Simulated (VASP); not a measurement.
# K2PdC2 (P-3m1) in VASP: single point with LDA

Aim: the single point of K2PdC2 with LDA.

Program: VASP 6.6.1. These are calculated values, not measurements. Logs are shortened: lines on timing, memory, paths and dates and some standing lists are left out, and cuts for length are marked.

**1. The cell of the first run**

The structure is trigonal, space group P-3m1 (No. 164). The conventional cell has a = 4.816 Å, b = 4.816 Å, c = 5.938 Å, α = 90.00°, β = 90.00°, γ = 120.00°. Within 3.9 Å of K (site symmetry 3m) lie 6 C at 2.84 to 3.44 Å and 3 Pd at 3.24 Å and 3 K at 3.82 Å. Within 3.0 Å of Pd (site symmetry -3m) lie 2 C at 2.26 Å. Within 1.9 Å of C (site symmetry 3m) lie 1 C at 1.43 Å.

**2. Single point, LDA**

INCAR reads:

```
SYSTEM = K2PdC2
ALGO = Normal
EDIFF = 1E-6
ENCUT = 520
ISIF = 2
ISMEAR = 0
LASPH = .True.
LCHARG = .False.
LREAL = .False.
LWAVE = .False.
NBANDS = 26
NELM = 80
PREC = Accurate
SIGMA = 0.05
```

KPOINTS reads:

```
k-points
0
Gamma
  9 9 6
  0 0 0
```

POSCAR reads:

```
K2PdC2
1.0
    4.8163956043      0.0000000000      0.0000000000
   -2.4081978021      4.1711209480      0.0000000000
    0.0000000000      0.0000000000      5.9377158374
K Pd C
2 1 2
Direct
    0.6666666667      0.3333333333      0.7201982100
    0.3333333333      0.6666666667      0.2798017900
    0.0000000000      0.0000000000      0.0000000000
    0.0000000000      0.0000000000      0.6201967800
    0.0000000000      0.0000000000      0.3798032200
```

Potentials or basis: VASP PAW LDA potentials, release 64 (K_sv, Pd, C).

The run is started by

```
$ cat potpaw_LDA.64/K_sv/POTCAR potpaw_LDA.64/Pd/POTCAR potpaw_LDA.64/C/POTCAR > POTCAR
$ mpirun -np 1 vasp_std > vasp.out
```

OUTCAR:

```text
SYSTEM = K2PdC2
   EDIFF = 1E-6
   ENCUT = 520
   ISIF = 2
   ISMEAR = 0
   LASPH = .True.
   LREAL = .False.
   NELM = 80
   PREC = Accurate

 ion  position               nearest neighbor table
   1  0.667  0.333  0.720-   4 2.84   4 2.84   4 2.84   3 3.24   3 3.24   3 3.24
   2  0.333  0.667  0.280-   5 2.84   5 2.84   5 2.84   3 3.24   3 3.24   3 3.24
   3  0.000  0.000  0.000-   4 2.26   5 2.26   1 3.24   2 3.24   2 3.24   1 3.24   1 3.24   2 3.24

   4  0.000  0.000  0.620-   5 1.43   3 2.26   1 2.84   1 2.84   1 2.84
   5  0.000  0.000  0.380-   4 1.43   3 2.26   2 2.84   2 2.84   2 2.84

  LATTYP: Found a hexagonal cell.
 ALAT       =     4.8163956043
 C/A-ratio  =     1.2328131502

  Lattice vectors:

 A1 = (   4.8163956043,   0.0000000000,   0.0000000000)
 A2 = (  -2.4081978021,   4.1711209480,   0.0000000000)
 A3 = (   0.0000000000,   0.0000000000,   5.9377158374)

Analysis of symmetry for initial positions (statically):
=====================================================================
 Subroutine PRICEL returns:
 Original cell was already a primitive cell.

 Routine SETGRP: Setting up the symmetry group for a
 hexagonal supercell.

 Subroutine GETGRP returns: Found 12 space group operations
 (whereof 12 operations were pure point group operations)
 out of a pool of 24 trial point group operations.

The static configuration has the point symmetry D_3d.

Analysis of symmetry for dynamics (positions and initial velocities):
=====================================================================
 Subroutine PRICEL returns:
 Original cell was already a primitive cell.

 Routine SETGRP: Setting up the symmetry group for a
 hexagonal supercell.

 Subroutine GETGRP returns: Found 12 space group operations
 (whereof 12 operations were pure point group operations)
 out of a pool of 24 trial point group operations.

The dynamic configuration has the point symmetry D_3d.

 Subroutine INISYM returns: Found 12 space group operations
 (whereof 12 operations are pure point group operations),
 and found     1 'primitive' translations

----------------------------------------------------------------------------------------

                                     Primitive cell

  volume of cell :     119.2873

  direct lattice vectors                    reciprocal lattice vectors
     4.816395604  0.000000000  0.000000000     0.207624141  0.119871854  0.000000000
    -2.408197802  4.171120948  0.000000000     0.000000000  0.239743707  0.000000000
     0.000000000  0.000000000  5.937715837     0.000000000  0.000000000  0.168414930

  length of vectors
     4.816395604  4.816395604  5.937715837     0.239743707  0.239743707  0.168414930

  position of ions in fractional coordinates (direct lattice)
     0.666666667  0.333333333  0.720198210
     0.333333333  0.666666667  0.279801790
     0.000000000  0.000000000  0.000000000
     0.000000000  0.000000000  0.620196780
     0.000000000  0.000000000  0.379803220

  ion indices of the primitive-cell ions
   primitive index   ion index
                 1           1
                 2           2
                 3           3
                 4           4
                 5           5

----------------------------------------------------------------------------------------

 KPOINTS: k-points

Automatic generation of k-mesh.
 Grid dimensions read from file:
 generate k-points for:    9    9    6

 Generating k-lattice:

  Cartesian coordinates                     Fractional coordinates (reciprocal lattice)
     0.023069349  0.013319095  0.000000000     0.111111111  0.000000000  0.000000000
     0.000000000  0.026638190  0.000000000     0.000000000  0.111111111  0.000000000
     0.000000000  0.000000000  0.028069155     0.000000000  0.000000000  0.166666667

  Length of vectors
     0.026638190  0.026638190  0.028069155

  Shift w.r.t. Gamma in fractional coordinates (k-lattice)
     0.000000000  0.000000000  0.000000000

 Subroutine IBZKPT returns following result:
 ===========================================

 Found     62 irreducible k-points:

 Following reciprocal coordinates:
            Coordinates               Weight
  0.000000  0.000000  0.000000      1.000000
  0.111111 -0.000000  0.000000      6.000000
  0.222222 -0.000000  0.000000      6.000000
  0.333333 -0.000000  0.000000      6.000000
  0.444444 -0.000000  0.000000      6.000000
  0.111111  0.111111  0.000000      6.000000
[... 16 lines left out ...]
  0.222222  0.111111  0.166667     12.000000
 -0.111111  0.333333  0.166667     12.000000
 [... further k-points ...]
   k-points           NKPTS =     62   k-points in BZ     NKDIM =     62   number of bands    NBANDS=     26
   number of dos      NEDOS =    301   number of ions     NIONS =      5
   total plane-waves  NPLWV =  62208
   dimension x,y,z NGX =    36 NGY =   36 NGZ =   48
   dimension x,y,z NGXF=    72 NGYF=   72 NGZF=   96
   ions per type =               2   1   2
   NGX,Y,Z   is equivalent  to a cutoff of  12.43, 12.43, 13.44 a.u.
   NGXF,Y,Z  is equivalent  to a cutoff of  24.85, 24.85, 26.88 a.u.
 SYSTEM =  K2PdC2
   PREC   = accura    normal or accurate (medium, high low for compatibility)
   ISTART =      0    job   : 0-new  1-cont  2-samecut
   ICHARG =      2    charge: 1-file 2-atom 10-const
   ISPIN  =      1    spin polarized calculation?
   LNONCOLLINEAR =      F non collinear calculations
   LSORBIT =      F    spin-orbit coupling
   LASPH  =      T    aspherical Exc in radial PAW
   ENCUT  =  520.0 eV  38.22 Ry    6.18 a.u.   8.96  8.96 11.04*2*pi/ulx,y,z
   NELM   =     80;   NELMIN=  2; NELMDL= -5     # of ELM steps
   EDIFF  = 0.1E-05   stopping-criterion for ELM
   LREAL  =      F    real-space projection
   EDIFFG = 0.1E-04   stopping-criterion for IOM
   NSW    =      0    number of steps for IOM
   IBRION =     -1    ionic relax: 0-MD 1-quasi-New 2-CG
   NFREE  =      0    steps in history (QN), initial steepest desc. (CG)
   ISIF   =      2    stress and relaxation
   ISYM   =      2    0-nonsym 1-usesym 2-fastsym
   POTIM  = 0.5000    time-step for ionic-motion
   TEBEG  =    0.0;   TEEND  =   0.0 temperature during run
   PSTRESS=    0.0 pullay stress
   NELECT =      36.0000    total number of electrons
   NUPDOWN=      -1.0000    fix difference up-down
   EMIN   =  10.00;   EMAX   =-10.00  energy-range for DOS
   EFERMI =   0.00;   METHOD = LEGACY
   ISMEAR =     0;   SIGMA  =   0.05  broadening in eV -4-tet -1-fermi 0-gaus
   EFERMI_NEDOS =   21; number of points for ismear=-14 and -15
   IALGO  =     38    algorithm
   IMIX   =      4    mixing-type and parameters
     AMIX     =   0.40;   BMIX     =  1.00
     AMIX_MAG =   1.60;   BMIX_MAG =  1.00
  volume/ion in A,a.u.               =      23.86       161.00
  Fermi-wavevector in a.u.,A,eV,Ry     =   1.098106  2.075119 16.406402  1.205837
  Thomas-Fermi vector in A             =   2.234478
   LORBIT       =      0    0 simple, 1 ext, 2 COOP (PROOUT), +10 PAW based schemes
   GGA     = CA    functional components
   LHFCALC =     F    Hartree Fock is set to
   AEXX    =    0.0000 exact exchange contribution
   IVDW    =     0    specifies the selected vdW correction
   LEPSILON=     F    determine dielectric tensor
   LRPA    =     F    only Hartree local field effects (RPA)
 non-spin polarized calculation
 Gauss-broadening in eV      SIGMA  =   0.05
  energy-cutoff  :      520.00
  volume of cell :      119.29
 maximum number of plane-waves:      3242
   NGX = 17   NGY = 17   NGZ = 23

 number of electron      36.0000005 magnetization

 Free energy of the ion-electron system (eV)
  ---------------------------------------------------
  ext. energy  EPLUGINS =         0.00000000
  ---------------------------------------------------
  free energy    TOTEN  =       -27.05063434 eV

  energy without entropy =      -27.05063434  energy(sigma->0) =      -27.05063434

 E-fermi :   0.5581     XC(G=0):  -8.7140

 val. band max:        0.3295545461   @ k =   0.3333   0.3333   0.0000
 cond. band min:       1.9660356625   @ k =   0.4444  -0.0000   0.5000
 fundamental gap:      1.6364811164
 Fermi energy:         0.5580914292

 k-point     1 :       0.0000    0.0000    0.0000
  band No.  band energies     occupation
      1     -28.4470      2.00000
      2     -28.4066      2.00000
      3     -12.4863      2.00000
      4     -12.2282      2.00000
      5     -12.2282      2.00000
      6     -12.1419      2.00000
[... 18 lines left out ...]
     25       6.6828      0.00000
     26       7.2760      0.00000

 k-point     2 :       0.1111   -0.0000    0.0000
  band No.  band energies     occupation
      1     -28.4455      2.00000
      2     -28.4074      2.00000
      3     -12.4887      2.00000
      4     -12.2450      2.00000
      5     -12.2350      2.00000
      6     -12.1761      2.00000
[... 18 lines left out ...]
     25       6.4859      0.00000
     26       7.4718      0.00000

 k-point     3 :       0.2222   -0.0000    0.0000
  band No.  band energies     occupation
      1     -28.4414      2.00000
      2     -28.4096      2.00000
      3     -12.5136      2.00000
      4     -12.3006      2.00000
      5     -12.2506      2.00000
      6     -12.2055      2.00000
[... 18 lines left out ...]
     25       6.5275      0.00000
     26       7.5121      0.00000

 k-point     4 :       0.3333   -0.0000    0.0000
  band No.  band energies     occupation
      1     -28.4358      2.00000
      2     -28.4130      2.00000
      3     -12.5780      2.00000
      4     -12.3254      2.00000
      5     -12.2667      2.00000
      6     -12.2113      2.00000
[... 18 lines left out ...]
     25       6.7438      0.00000
     26       8.0445      0.00000
[... 496 lines left out ...]
      1     -28.4414      2.00000
      2     -28.4101      2.00000
      3     -12.5002      2.00000
      4     -12.2809      2.00000
      5     -12.2527      2.00000
      6     -12.1943      2.00000
[... 18 lines left out ...]
     25       6.7463      0.00000
     26       7.4321      0.00000

 k-point    23 :       0.2222    0.1111    0.1667
  band No.  band energies     occupation
      1     -28.4368      2.00000
      2     -28.4127      2.00000
      3     -12.5580      2.00000
      4     -12.3004      2.00000
      5     -12.2786      2.00000
      6     -12.2050      2.00000
[... 18 lines left out ...]
     25       6.7412      0.00000
     26       7.6616      0.00000

 k-point    24 :      -0.1111    0.3333    0.1667
  band No.  band energies     occupation
      1     -28.4368      2.00000
      2     -28.4126      2.00000
      3     -12.5466      2.00000
      4     -12.3385      2.00000
      5     -12.2666      2.00000
      6     -12.1886      2.00000
[... 18 lines left out ...]
     25       6.5647      0.00000
     26       7.7313      0.00000

 [... further k-points ...]
[... 5 lines left out ...]
  --------------------------------------------------------------------------------------
  -------------------------------------------------------------------------------------
  Total        0.4959561      0.4959561    -23.0131967      0.0000000      0.0000000      0.0000000
  in kB        6.6613076      6.6613076   -309.0958604      0.0000000      0.0000000      0.0000000
  external PRESSURE =     -98.5910817 kB  Pullay stress =       0.0000000 kB

 VOLUME and BASIS-vectors are now :
 -----------------------------------------------------------------------------
  energy-cutoff  :      520.00
  volume of cell :      119.29
      direct lattice vectors                 reciprocal lattice vectors
     4.816395604  0.000000000  0.000000000     0.207624141  0.119871854  0.000000000
    -2.408197802  4.171120948  0.000000000     0.000000000  0.239743707  0.000000000
     0.000000000  0.000000000  5.937715837     0.000000000  0.000000000  0.168414930

 POSITION                                       TOTAL-FORCE (eV/Angst)
 -----------------------------------------------------------------------------------
      2.40820      1.39037      4.27633         0.000000     -0.000000      0.105144
     -0.00000      2.78075      1.66138        -0.000000      0.000000     -0.105144
      0.00000      0.00000      0.00000         0.000000      0.000000      0.000000
      0.00000      0.00000      3.68255         0.000000     -0.000000     -5.985894
      0.00000      0.00000      2.25516         0.000000      0.000000      5.985894
 -----------------------------------------------------------------------------------
    total drift:                                0.000000     -0.000000     -0.000000

  FREE ENERGIE OF THE ION-ELECTRON SYSTEM (eV)
  ---------------------------------------------------
  free  energy   TOTEN  =       -27.0506343379 eV

  energy  without entropy=      -27.0506343379  energy(sigma->0) =      -27.05063434
```

Wall time 2.8 min (1 thread of Intel Xeon (Emerald Rapids), shared host); peak memory 0.33 GiB.

What came out:

- Free energy: -27.0506 eV
- Pressure: -9.9 GPa
- Largest force: 5.986 eV/Å
- Band gap on the k mesh: 1.64 eV (least direct gap 1.70 eV)

Forces on the atoms (eV/Å):
```
K    0.000  0.000  0.105
K    0.000  0.000 -0.105
Pd   0.000  0.000  0.000
C    0.000  0.000 -5.986
C    0.000  0.000  5.986
```

Stress tensor (GPa, compression positive):
```
  0.67   0.00   0.00
  0.00   0.67   0.00
  0.00   0.00 -30.91
```

Levels at points of the mesh, in eV from the valence-band top:
| k point | band 16 | band 17 | band 18 | band 19 | band 20 | band 21 |
| --- | --- | --- | --- | --- | --- | --- |
| (0.00, 0.00, 0.00) | -1.08 | -0.69 | -0.69 | 4.18 | 4.18 | 4.31 |
| (0.00, 0.00, 0.50) | -0.70 | -0.01 | -0.01 | 2.81 | 2.81 | 3.09 |

Caveat: the stress differs along the axes, from -31 to 1 GPa; forces of over 1 eV/Å act on the atoms, so gaps and moduli don't describe the material at rest. A k mesh can miss the band edges.
